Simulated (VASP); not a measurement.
Wanted: the native input for a VASP 6.6.1 run.

- Task: single point
- Functional: PBE
- Potentials or basis: VASP PAW PBE potentials, release 64 (Ta_pv, Si, N)
- Cutoff: 600 eV
- k mesh: 3 × 3 × 2
- Occupations: gaussian, width 0.15 eV
- Spin: no spin polarisation
- Dipole correction: no
- Further INCAR settings: ALGO = Normal; EDIFF = 1e-06; NBANDS = 34

The structure of Ta3Si3N lies in POSCAR:

```
Ta3Si3N
1.0
    5.2332091290      0.0000000000      0.0000000000
   -2.6166045645      4.5320920491      0.0000000000
    0.0000000000      0.0000000000      5.1529883542
Ta Si N
3 3 1
Direct
    0.5000000000      0.0000000000      0.0000000000
    0.0000000000      0.5000000000      0.0000000000
    0.5000000000      0.5000000000      0.0000000000
    0.5000000000      0.0000000000      0.5000000000
    0.0000000000      0.5000000000      0.5000000000
    0.5000000000      0.5000000000      0.5000000000
    0.0000000000      0.0000000000      0.0000000000
```

The cell was generated, and may not be a known phase.

The input as run:

INCAR

```
PREC = Accurate ; ENCUT = 600
EDIFF = 1E-6 ; ISMEAR = 0
SIGMA = 0.15 ; LREAL = False
LASPH = True ; NELM = 120
ALGO = Normal ; ISIF = 2
LWAVE = False ; LCHARG = False
GGA = PE ; NBANDS = 34
GGA_COMPAT = False
```

KPOINTS

```
Automatic mesh
0
Gamma
  3 3 2
```

Potentials or basis: VASP PAW PBE potentials, release 64 (Ta_pv, Si, N).

Command:

```bash
$ cat potpaw_PBE.64/Ta_pv/POTCAR potpaw_PBE.64/Si/POTCAR potpaw_PBE.64/N/POTCAR > POTCAR
$ mpirun -np 1 vasp_std > vasp.out
```

Results of the run:

The pressure is -0.2 GPa. The band gap on the k mesh is zero (bands 25 and 26 overlap by 1.45 eV).

Caveat: the k points lie up to 0.61 Å⁻¹ apart, too coarse for converged energies and pressures of a metal; spin-orbit coupling is left out, which moves the levels of the heavy elements.

Wall time 35 s on 1 thread of Intel Xeon 8481C (shared host), peak memory 0.26 GiB.
